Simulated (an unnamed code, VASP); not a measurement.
# Cu in VASP and in the unnamed code

```
Cu
1.0
     2.52654    0.00000    0.00000
    -1.26327    2.18805    0.00000
     0.00000    0.00000    8.24803
Cu
4
Direct
  0.99523 0.00022 0.99836
  0.32777 0.66229 0.25017
  0.00561 0.00102 0.49917
  0.66019 0.32084 0.75008
```

Alike in both runs: task single point; functional LDA; k mesh 7 × 7 × 2; occupations fermi-dirac, width 0.1 eV; no spin polarisation.

|  | VASP | unnamed code |
| --- | --- | --- |
| version | VASP 6.6.1 | unnamed code |
| potentials or method | VASP PAW LDA potentials, release 64 (Cu_sv_GW), cutoff 820 eV | plane waves, PAW |
| valence electrons in the cell | 76 | 76 |

```tsv
	VASP	unnamed code	unnamed code less VASP
pressure (GPa)	-9.2	-8.0	+1.18
traceless stress, the component that is largest in VASP (GPa)	-0.18	-0.18	-0.004
rms of the force components (eV/Å)	0.053	0.050	-0.0027
```

LDA's correlation is that of Perdew and Zunger in VASP and of Perdew and Wang (1992) in the unnamed code. Atom by atom the forces differ by 0.003 eV/Å (rms over components). The unnamed code's warnings: stress scf threshold loose.

The k mesh is coarse, so the values compare programs but aren't converged.
